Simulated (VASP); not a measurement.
Runs of VASP 6.6.1 on Ni2O (antifluorite type). The structure is that of space group Fm-3m (No. 225), or close to it. The cells are those of the table. 

```tsv
cell	gap on the mesh (eV)	pressure (GPa)
a = 3.478 Å, angles 60.0°, 3 atoms	none	(a)
a = 3.526 Å, angles 60.0°, 3 atoms	none	3.1
a = 3.620 Å, angles 60.0°, 3 atoms	none	-7.7
a = 3.550 Å, angles 60.0°, 3 atoms	none	0.0
a = 3.502 Å, angles 60.0°, 3 atoms	none	6.8
a = 3.597 Å, angles 60.0°, 3 atoms	none	(b)
a = 3.574 Å, angles 60.0°, 3 atoms	none	-2.9
```

Alike in all rows: task single point; level PBE; potentials or basis VASP PAW PBE potentials, release 64 (Ni, O); no spin polarisation; k mesh 19 × 19 × 19; cutoff (eV) 520; smearing fermi-dirac 0.0612256 eV.

Task: Fill in the values left out.

Result: (a) 11.0; (b) -5.5.

Caveats: the run has no spin polarisation; the cell stands under pressure (at least some runs); the cell stands under tension (at least some runs).

A gap of «none» marks levels without a gap at the run's occupations.

Cost: 7 timed runs behind this (PBE single point; inputs of 3 atoms) took 3.9 to 4.9 min of wall time each (median 4.2 min), on one MPI rank of Intel Xeon 8259CL. Launch command: `mpirun -np 1 vasp_std > vasp.out`. The hosts were shared with other jobs, which can slow a run.
